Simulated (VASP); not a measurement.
A run of VASP 6.6.1:

INCAR

```
SYSTEM = Mg2C
PREC = Accurate
ENCUT = 520
EDIFF = 1E-6
ISMEAR = 0
SIGMA = 0.1
LREAL = .FALSE.
LASPH = .TRUE.
NELM = 200
ALGO = Normal
ISIF = 2
LWAVE = .FALSE.
LCHARG = .FALSE.
ISPIN = 2
MAGMOM = 0 0 1
LORBIT = 11
LDIPOL = .TRUE.
IDIPOL = 3
DIPOL = 0.5 0.5 0.303
GGA = PE
NBANDS = 15
GGA_COMPAT = .FALSE.
NELMDL = -8
```

KPOINTS

```
Automatic mesh
0
G
  6 6 1
  0 0 0
```

File POSCAR:

```
Mg2C
1.0
    3.5483990182      0.0000000000      0.0000000000
   -1.7741995091      3.0730036925      0.0000000000
    0.0000000000      0.0000000000     28.0296612000
Mg C
2 1
Direct
    0.3333333333      0.6666666667      0.2715479518
    0.6666666667      0.3333333333      0.3349524222
    0.0000000000      0.0000000000      0.3032501870
```

Potentials or basis: VASP PAW PBE potentials, release 64 (Mg, C).

Launch:

```sh
$ cat potpaw_PBE.64/Mg/POTCAR potpaw_PBE.64/C/POTCAR > POTCAR
$ mpirun -np 1 vasp_std > vasp.out
```

Hardware: 1 thread of Intel Xeon 8481C, on a shared host.

How long does it take, and how much memory?

It took 3.2 min on 1 thread of Intel Xeon 8481C (shared host), peak memory 0.54 GiB. Counts: scf iterations 33, k points 7.
